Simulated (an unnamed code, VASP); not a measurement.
## Two plane-wave programs on Ca3C8

```xyz
11
Lattice="5.2886 0.0000 0.0000 -2.6443 4.5801 0.0000 0.0000 0.0000 4.3650" Properties=species:S:1:pos:R:3 pbc="T T T"
Ca    2.6443    0.0000    2.1825
Ca   -1.3222    2.2900    2.1825
Ca    1.3222    2.2900    2.1825
C     2.6443    3.0557    0.0000
C     3.9685    0.7622    0.0000
C     0.0000    3.0534    0.0000
C     1.3202    0.7622    0.0000
C     1.3241    3.8179    0.0000
C     2.6443    1.5267    0.0000
C    -1.3241    3.8179    0.0000
C     0.0000    1.5244    0.0000
```

Alike in both runs: functional PBE; k mesh 12 × 12 × 10; occupations gaussian, width 0.1 eV; no spin polarisation.

The unnamed code relaxed the structure, and its values are those at the end. VASP's run is a single point on that final structure, the one shown.

```csv
,VASP,unnamed code
version,VASP 6.6.1,unnamed code
potentials or method,"VASP PAW PBE potentials, release 64 (Ca_sv, C)","scalar-relativistic, plane waves, PAW"
plane-wave cutoff (eV),520,420
valence electrons in the cell,62,62
```

The unnamed code gave:

| Item | Value |
| --- | --- |
| gap on the k mesh at the Fermi level (eV) | none |
| pressure (GPa) | 0.0 |
| rms of the force components (eV/Å) | 0.000 |

Problem. Estimate VASP's values.

Solution. gap on the k mesh at the Fermi level (eV): none; pressure (GPa): 0.8; rms of the force components (eV/Å): 0.004.

A gap of «none» marks a metal or a gap that the smearing closes.

Time and hardware:

|  | unnamed code | VASP |
| --- | --- | --- |
| wall time | 240 s | not given |
| run on | 1 thread | 1 core |
| processor | Intel Xeon at 2.5 GHz (Skylake/Cascade Lake) | Intel Xeon 8481C |
| launch command | `dft run input.yaml --threads 1 --pin off --max-ram 2560MiB --backend cpu --events-out ev --progress --plain --runs-dir out` | `mpirun -np 1 vasp_std > vasp.out` |

Each run was timed once on a host shared with other jobs, which can slow it. The unnamed code's time covers its whole relaxation, of 4 steps. The unnamed code was a development build. These times show the scale of the cost.
